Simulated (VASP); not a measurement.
Here is a VASP 6.6.1 calculation.

INCAR

```
SYSTEM = CdSe
PREC     = Accurate       ! precision mode
ENCUT    = 500            ! plane-wave cutoff, eV
EDIFF    = 1E-6           ! SCF threshold, eV
ISMEAR   = 0              ! smearing method
SIGMA    = 0.02           ! smearing width, eV
LREAL    = .FALSE.        ! projectors in reciprocal space
LASPH    = .TRUE.         ! aspherical terms in the spheres
NELM     = 120            ! most SCF steps
ALGO     = Normal         ! electronic algorithm
ISIF     = 2              ! what is computed and relaxed
LWAVE    = .FALSE.        ! write WAVECAR
LCHARG   = .FALSE.        ! write CHGCAR
GGA      = PE             ! functional
NBANDS   = 16             ! bands
GGA_COMPAT= .FALSE.
```

The input KPOINTS:

```
regular mesh
0
G
  10 10 10
  0 0 0
```

Contents of POSCAR:

```
CdSe
1.0
    0.0000000000      3.0982011594      3.0982011594
    3.0982011594      0.0000000000      3.0982011594
    3.0982011594      3.0982011594      0.0000000000
Cd Se
1 1
Direct
    0.0000000000      0.0000000000      0.0000000000
    0.2500000000      0.2500000000      0.2500000000
```

Potentials or basis: VASP PAW PBE potentials, release 64 (Cd, Se).

The run is started by

```console
$ cat potpaw_PBE.64/Cd/POTCAR potpaw_PBE.64/Se/POTCAR > POTCAR
$ mpirun -np 1 vasp_std > vasp.out
```

Task: Predict the band gap on the k mesh.

Result: 0.49 eV.

Task: Estimate the pressure.

Result: 0.2 GPa.

Caveat: semilocal functionals underestimate gaps, and a narrow one can read as zero.

Time and hardware: the PBE single point behind this (2 atoms in its input) took 36 s of wall time on one MPI rank of Intel Xeon 8481C. The host was shared with other jobs.
